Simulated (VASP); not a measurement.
# Al3Pd (Fm-3m) in VASP: notebook

Runs on Al3Pd. Level: PBE. Tasks: single point, relaxation of cell and atoms.

Program: VASP 6.6.1. These are calculated values, not measurements. Logs are shortened: lines on timing, memory, paths and dates and some standing lists are left out, and cuts for length are marked.

### 1 The cell of the first run

The structure is cubic, space group Fm-3m (No. 225). Conventional cell: a = 6.322 Å, b = 6.322 Å, c = 6.322 Å, α = 90.00°, β = 90.00°, γ = 90.00°. Within 3.6 Å of Al (site symmetry -43m) lie 10 Al at 2.74 to 3.16 Å and 4 Pd at 2.74 Å. Al (site symmetry m-3m) has 8 Al at 2.74 Å and 6 Pd at 3.16 Å within 3.6 Å. Within 3.6 Å of Pd (site symmetry m-3m) lie 14 Al at 2.74 to 3.16 Å.

The cell was generated, and may not be a known phase.

### 2 Single point, PBE

Contents of INCAR:

```
SYSTEM = Al3Pd
ALGO = Normal ; EDIFF = 1E-6
ENCUT = 500 ; GGA = PE
GGA_COMPAT = .FALSE. ; ISIF = 2
ISMEAR = 0 ; LASPH = .TRUE.
LCHARG = .FALSE. ; LREAL = .FALSE.
LWAVE = .FALSE. ; NBANDS = 18
NELM = 120 ; PREC = Accurate
SIGMA = 0.1
```

Contents of KPOINTS:

```
k-points
0
G
  4 4 4
  0 0 0
```

Contents of POSCAR:

```
Al3Pd
1.0
    0.0000000000      3.1607579535      3.1607579535
    3.1607579535      0.0000000000      3.1607579535
    3.1607579535      3.1607579535      0.0000000000
Al Pd
3 1
Direct
    0.2500000000      0.2500000000      0.2500000000
    0.7500000000      0.7500000000      0.7500000000
    0.5000000000      0.5000000000      0.5000000000
    0.0000000000      0.0000000000      0.0000000000
```

Potentials or basis: VASP PAW PBE potentials, release 64 (Al, Pd).

The run is started by

```
$ cat potpaw_PBE.64/Al/POTCAR potpaw_PBE.64/Pd/POTCAR > POTCAR
$ mpirun -np 1 vasp_std > vasp.out
```

OUTCAR:

```text
SYSTEM = Al3Pd
   EDIFF = 1E-6
   ENCUT = 500
   GGA = PE
   ISIF = 2
   ISMEAR = 0
   LASPH = .TRUE.
   LREAL = .FALSE.
   NELM = 120
   PREC = Accurate

 ion  position               nearest neighbor table
   1  0.250  0.250  0.250-   4 2.74   4 2.74   4 2.74   3 2.74   4 2.74   3 2.74   3 2.74   3 2.74
                             2 3.16   2 3.16   2 3.16   2 3.16   2 3.16   2 3.16
   2  0.750  0.750  0.750-   3 2.74   3 2.74   3 2.74   3 2.74   4 2.74   4 2.74   4 2.74   4 2.74
                             1 3.16   1 3.16   1 3.16   1 3.16   1 3.16   1 3.16
   3  0.500  0.500  0.500-   1 2.74   1 2.74   1 2.74   1 2.74   2 2.74   2 2.74   2 2.74   2 2.74
                             4 3.16   4 3.16   4 3.16   4 3.16   4 3.16   4 3.16
   4  0.000  0.000  0.000-   2 2.74   2 2.74   2 2.74   1 2.74   2 2.74   1 2.74   1 2.74   1 2.74
                             3 3.16   3 3.16   3 3.16   3 3.16   3 3.16   3 3.16

  LATTYP: Found a face centered cubic cell.
 ALAT       =     6.3215159070

  Lattice vectors:

 A1 = (   0.0000000000,   3.1607579535,   3.1607579535)
 A2 = (   3.1607579535,   0.0000000000,   3.1607579535)
 A3 = (   3.1607579535,   3.1607579535,   0.0000000000)

Analysis of symmetry for initial positions (statically):
=====================================================================
 Subroutine PRICEL returns:
 Original cell was already a primitive cell.

 Routine SETGRP: Setting up the symmetry group for a
 face centered cubic supercell.

 Subroutine GETGRP returns: Found 48 space group operations
 (whereof 48 operations were pure point group operations)
 out of a pool of 48 trial point group operations.

The static configuration has the point symmetry O_h .

Analysis of symmetry for dynamics (positions and initial velocities):
=====================================================================
 Subroutine PRICEL returns:
 Original cell was already a primitive cell.

 Routine SETGRP: Setting up the symmetry group for a
 face centered cubic supercell.

 Subroutine GETGRP returns: Found 48 space group operations
 (whereof 48 operations were pure point group operations)
 out of a pool of 48 trial point group operations.

The dynamic configuration has the point symmetry O_h .

 Subroutine INISYM returns: Found 48 space group operations
 (whereof 48 operations are pure point group operations),
 and found     1 'primitive' translations

----------------------------------------------------------------------------------------

                                     Primitive cell

  volume of cell :      63.1544

  direct lattice vectors                    reciprocal lattice vectors
     0.000000000  3.160757954  3.160757954    -0.158189905  0.158189905  0.158189905
     3.160757954  0.000000000  3.160757954     0.158189905 -0.158189905  0.158189905
     3.160757954  3.160757954  0.000000000     0.158189905  0.158189905 -0.158189905

  length of vectors
     4.469986765  4.469986765  4.469986765     0.273992952  0.273992952  0.273992952

  position of ions in fractional coordinates (direct lattice)
     0.250000000  0.250000000  0.250000000
     0.750000000  0.750000000  0.750000000
     0.500000000  0.500000000  0.500000000
     0.000000000  0.000000000  0.000000000

  ion indices of the primitive-cell ions
   primitive index   ion index
                 1           1
                 2           2
                 3           3
                 4           4

----------------------------------------------------------------------------------------

 KPOINTS: k-points

Automatic generation of k-mesh.
 Grid dimensions read from file:
 generate k-points for:    4    4    4

 Generating k-lattice:

  Cartesian coordinates                     Fractional coordinates (reciprocal lattice)
    -0.039547476  0.039547476  0.039547476     0.250000000  0.000000000  0.000000000
     0.039547476 -0.039547476  0.039547476     0.000000000  0.250000000  0.000000000
     0.039547476  0.039547476 -0.039547476     0.000000000  0.000000000  0.250000000

  Length of vectors
     0.068498238  0.068498238  0.068498238

  Shift w.r.t. Gamma in fractional coordinates (k-lattice)
     0.000000000  0.000000000  0.000000000

 Subroutine IBZKPT returns following result:
 ===========================================

 Found      8 irreducible k-points:

 Following reciprocal coordinates:
            Coordinates               Weight
  0.000000  0.000000  0.000000      1.000000
  0.250000  0.000000  0.000000      8.000000
  0.500000  0.000000  0.000000      4.000000
  0.250000  0.250000  0.000000      6.000000
  0.500000  0.250000  0.000000     24.000000
 -0.250000  0.250000  0.000000     12.000000
  0.500000  0.500000  0.000000      3.000000
 -0.250000  0.500000  0.250000      6.000000
   k-points           NKPTS =      8   k-points in BZ     NKDIM =      8   number of bands    NBANDS=     18
   number of dos      NEDOS =    301   number of ions     NIONS =      4
   total plane-waves  NPLWV =  46656
   dimension x,y,z NGX =    36 NGY =   36 NGZ =   36
   dimension x,y,z NGXF=    72 NGYF=   72 NGZF=   72
   ions per type =               3   1
   NGX,Y,Z   is equivalent  to a cutoff of  13.39, 13.39, 13.39 a.u.
   NGXF,Y,Z  is equivalent  to a cutoff of  26.78, 26.78, 26.78 a.u.
 SYSTEM =  Al3Pd
   PREC   = accura    normal or accurate (medium, high low for compatibility)
   ISTART =      0    job   : 0-new  1-cont  2-samecut
   ICHARG =      2    charge: 1-file 2-atom 10-const
   ISPIN  =      1    spin polarized calculation?
   LNONCOLLINEAR =      F non collinear calculations
   LSORBIT =      F    spin-orbit coupling
   LASPH  =      T    aspherical Exc in radial PAW
   ENCUT  =  500.0 eV  36.75 Ry    6.06 a.u.   8.15  8.15  8.15*2*pi/ulx,y,z
   NELM   =    120;   NELMIN=  2; NELMDL= -5     # of ELM steps
   EDIFF  = 0.1E-05   stopping-criterion for ELM
   LREAL  =      F    real-space projection
   EDIFFG = 0.1E-04   stopping-criterion for IOM
   NSW    =      0    number of steps for IOM
   IBRION =     -1    ionic relax: 0-MD 1-quasi-New 2-CG
   NFREE  =      0    steps in history (QN), initial steepest desc. (CG)
   ISIF   =      2    stress and relaxation
   ISYM   =      2    0-nonsym 1-usesym 2-fastsym
   POTIM  = 0.5000    time-step for ionic-motion
   TEBEG  =    0.0;   TEEND  =   0.0 temperature during run
   PSTRESS=    0.0 pullay stress
   NELECT =      19.0000    total number of electrons
   NUPDOWN=      -1.0000    fix difference up-down
   EMIN   =  10.00;   EMAX   =-10.00  energy-range for DOS
   EFERMI =   0.00;   METHOD = LEGACY
   ISMEAR =     0;   SIGMA  =   0.10  broadening in eV -4-tet -1-fermi 0-gaus
   EFERMI_NEDOS =   21; number of points for ismear=-14 and -15
   IALGO  =     38    algorithm
   IMIX   =      4    mixing-type and parameters
     AMIX     =   0.40;   BMIX     =  1.00
     AMIX_MAG =   1.60;   BMIX_MAG =  1.00
  volume/ion in A,a.u.               =      15.79       106.55
  Fermi-wavevector in a.u.,A,eV,Ry     =   1.096962  2.072957 16.372230  1.203325
  Thomas-Fermi vector in A             =   2.233313
   LORBIT       =      0    0 simple, 1 ext, 2 COOP (PROOUT), +10 PAW based schemes
   GGA     = PE    functional components
   LHFCALC =     F    Hartree Fock is set to
   AEXX    =    0.0000 exact exchange contribution
   IVDW    =     0    specifies the selected vdW correction
   LEPSILON=     F    determine dielectric tensor
   LRPA    =     F    only Hartree local field effects (RPA)
 non-spin polarized calculation
 Gauss-broadening in eV      SIGMA  =   0.10
  energy-cutoff  :      500.00
  volume of cell :       63.15
 maximum number of plane-waves:      1639
 NGX is ok and might be reduce to    36
   NGX = 17   NGY = 17   NGZ = 17

 number of electron      19.0000002 magnetization

 Free energy of the ion-electron system (eV)
  ---------------------------------------------------
  ext. energy  EPLUGINS =         0.00000000
  ---------------------------------------------------
  free energy    TOTEN  =       -17.30657469 eV

  energy without entropy =      -17.29557910  energy(sigma->0) =      -17.30107690

 E-fermi :   8.7358     XC(G=0): -10.9605

 val. band max:        8.6052337309   @ k =  -0.2500   0.2500   0.0000
 cond. band min:       8.8108678229   @ k =   0.0000   0.0000   0.0000
 fundamental gap:      0.2056340920
 Fermi energy:         8.7358168123

 k-point     1 :       0.0000    0.0000    0.0000
  band No.  band energies     occupation
      1      -1.8929      2.00000
      2       4.2867      2.00000
      3       4.2867      2.00000
      4       4.2867      2.00000
      5       5.2018      2.00000
      6       5.2018      2.00000
[... 10 lines left out ...]
     17      12.5501      0.00000
     18      14.7043      0.00000

 k-point     2 :       0.2500    0.0000    0.0000
  band No.  band energies     occupation
      1      -1.1845      2.00000
      2       3.3051      2.00000
      3       4.3729      2.00000
      4       4.3729      2.00000
      5       5.0913      2.00000
      6       5.0913      2.00000
[... 10 lines left out ...]
     17      15.5819      0.00000
     18      17.4802      0.00000

 k-point     3 :       0.5000    0.0000    0.0000
  band No.  band energies     occupation
      1       0.6803      2.00000
      2       0.9479      2.00000
      3       4.2638      2.00000
      4       4.2638      2.00000
      5       5.3544      2.00000
      6       5.3544      2.00000
[... 10 lines left out ...]
     17      16.2990      0.00000
     18      16.6824      0.00000

 k-point     4 :       0.2500    0.2500    0.0000
  band No.  band energies     occupation
      1      -0.9528      2.00000
      2       3.6400      2.00000
      3       4.1637      2.00000
      4       4.4396      2.00000
      5       4.4396      2.00000
      6       5.3612      2.00000
[... 10 lines left out ...]
     17      15.3531      0.00000
     18      15.3531      0.00000

 k-point     5 :       0.5000    0.2500    0.0000
  band No.  band energies     occupation
      1       0.5841      2.00000
      2       2.1447      2.00000
      3       3.3383      2.00000
      4       4.5218      2.00000
      5       4.8696      2.00000
      6       5.3716      2.00000
[... 10 lines left out ...]
     17      17.0025      0.00000
     18      17.3346      0.00000

 k-point     6 :      -0.2500    0.2500    0.0000
  band No.  band energies     occupation
      1      -0.0543      2.00000
      2       2.7971      2.00000
      3       3.1720      2.00000
      4       4.6141      2.00000
      5       4.8442      2.00000
      6       5.3425      2.00000
[... 10 lines left out ...]
     17      16.7358      0.00000
     18      18.1389      0.00000

 k-point     7 :       0.5000    0.5000    0.0000
  band No.  band energies     occupation
      1       1.4531      2.00000
      2       1.7277      2.00000
      3       3.1276      2.00000
      4       5.2533      2.00000
      5       5.2533      2.00000
      6       5.3196      2.00000
[... 10 lines left out ...]
     17      17.3057      0.00000
     18      17.3256      0.00000

 k-point     8 :      -0.2500    0.5000    0.2500
  band No.  band energies     occupation
      1       1.8759      2.00000
      2       2.2776      2.00000
      3       2.2776      2.00000
      4       3.4845      2.00000
      5       5.3210      2.00000
      6       5.4194      2.00000
[... 10 lines left out ...]
     17      17.5864      0.00000
     18      18.5230      0.00000

------------------------ aborting loop because EDIFF is reached ----------------------------------------

  FORCE on cell =-STRESS in cart. coord.  units (eV):
  Direction    XX          YY          ZZ          XY          YZ          ZX
  --------------------------------------------------------------------------------------
  -------------------------------------------------------------------------------------
  Total        0.1003867      0.1003867      0.1003867     -0.0000000     -0.0000000      0.0000000
  in kB        2.5467296      2.5467296      2.5467296     -0.0000000     -0.0000000      0.0000000
  external PRESSURE =       2.5467296 kB  Pullay stress =       0.0000000 kB

 VOLUME and BASIS-vectors are now :
 -----------------------------------------------------------------------------
  energy-cutoff  :      500.00
  volume of cell :       63.15
      direct lattice vectors                 reciprocal lattice vectors
     0.000000000  3.160757954  3.160757954    -0.158189905  0.158189905  0.158189905
     3.160757954  0.000000000  3.160757954     0.158189905 -0.158189905  0.158189905
     3.160757954  3.160757954  0.000000000     0.158189905  0.158189905 -0.158189905

 POSITION                                       TOTAL-FORCE (eV/Angst)
 -----------------------------------------------------------------------------------
      1.58038      1.58038      1.58038         0.000000      0.000000      0.000000
      4.74114      4.74114      4.74114        -0.000000     -0.000000     -0.000000
      3.16076      3.16076      3.16076        -0.000000      0.000000     -0.000000
      0.00000      0.00000      0.00000        -0.000000      0.000000     -0.000000
 -----------------------------------------------------------------------------------
    total drift:                               -0.000000      0.000000      0.000000

  FREE ENERGIE OF THE ION-ELECTRON SYSTEM (eV)
  ---------------------------------------------------
  free  energy   TOTEN  =       -17.3065746949 eV

  energy  without entropy=      -17.2955791032  energy(sigma->0) =      -17.30107690
```

Wall time 12 s (1 thread of Intel Xeon (Emerald Rapids), shared host); peak memory 0.2 GiB.

Results:

* Free energy: -17.3066 eV
* Pressure: 0.3 GPa
* Band gap on the k mesh: zero (an odd number of electrons rules out a gap without spin polarisation)

Levels at points of the mesh, in eV from the Fermi level:
```tsv
k point	band 7	band 8	band 9	band 10	band 11	band 12	band 13	band 14
(0.00, 0.00, 0.00)	0.08	0.08	0.08	0.75	2.07	2.07	2.07	2.83
(0.50, 0.00, 0.00)	-3.30	-0.56	-0.31	-0.31	0.82	0.82	2.99	6.26
(0.50, 0.50, 0.00)	-3.42	-3.21	-3.07	-0.75	0.18	6.27	6.27	6.78
```

Caveat: the k points lie up to 0.43 Å⁻¹ apart, too coarse for converged energies and pressures of a metal.

[end of part 1 of 2]

The gap in the log of VASP goes by the Fermi energy; the results here count the filled bands.